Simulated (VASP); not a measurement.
Wanted: the native input for a VASP 6.6.1 run.

* Task: single point
* Functional: PBE
* Potentials or basis: VASP PAW PBE potentials, release 64 (Ag, Rh_pv)
* Cutoff: 520 eV
* k mesh: 6 × 6 × 6
* Occupations: gaussian, width 0.1 eV
* Spin: no spin polarisation
* Dipole correction: no
* Further INCAR settings: ALGO = Normal; EDIFF = 1e-06; NBANDS = 44

The structure of AgRh4 lies in POSCAR:

```
AgRh4
1.0
   -2.8673500267      2.8673500267      2.8673500267
    2.8673500267     -2.8673500267      2.8673500267
    2.8673500267      2.8673500267     -2.8673500267
Ag Rh
1 4
Direct
    0.0000000000      0.0000000000      0.0000000000
    0.0000000000      0.0000000000      0.5000000000
    0.0000000000      0.5000000000      0.0000000000
    0.5000000000      0.0000000000      0.0000000000
    0.5000000000      0.5000000000      0.5000000000
```

The cell was generated, and may not be a known phase.

The input as run:

INCAR

```
PREC = Accurate
ENCUT = 520
EDIFF = 1E-6
ISMEAR = 0
SIGMA = 0.1
LREAL = F
LASPH = T
NELM = 100
ALGO = Normal
ISIF = 2
LWAVE = F
LCHARG = F
GGA = PE
NBANDS = 44
```

KPOINTS

```
regular mesh
0
Gamma
  6 6 6
```

Potentials or basis: VASP PAW PBE potentials, release 64 (Ag, Rh_pv).

Command:

```bash
$ cat potpaw_PBE.64/Ag/POTCAR potpaw_PBE.64/Rh_pv/POTCAR > POTCAR
$ mpirun -np 1 vasp_std > vasp.out
```

It gave:

| Property | Result |
| --- | --- |
| Pressure | -0.1 GPa |
| Band gap on the k mesh | zero (an odd number of electrons rules out a gap without spin polarisation) |

It took 73 s on 1 thread of Intel(R) Xeon(R) Platinum 8259CL CPU @ 2.50GHz (Skylake/Cascade Lake), with other jobs on the host, peak memory 0.26 GiB.
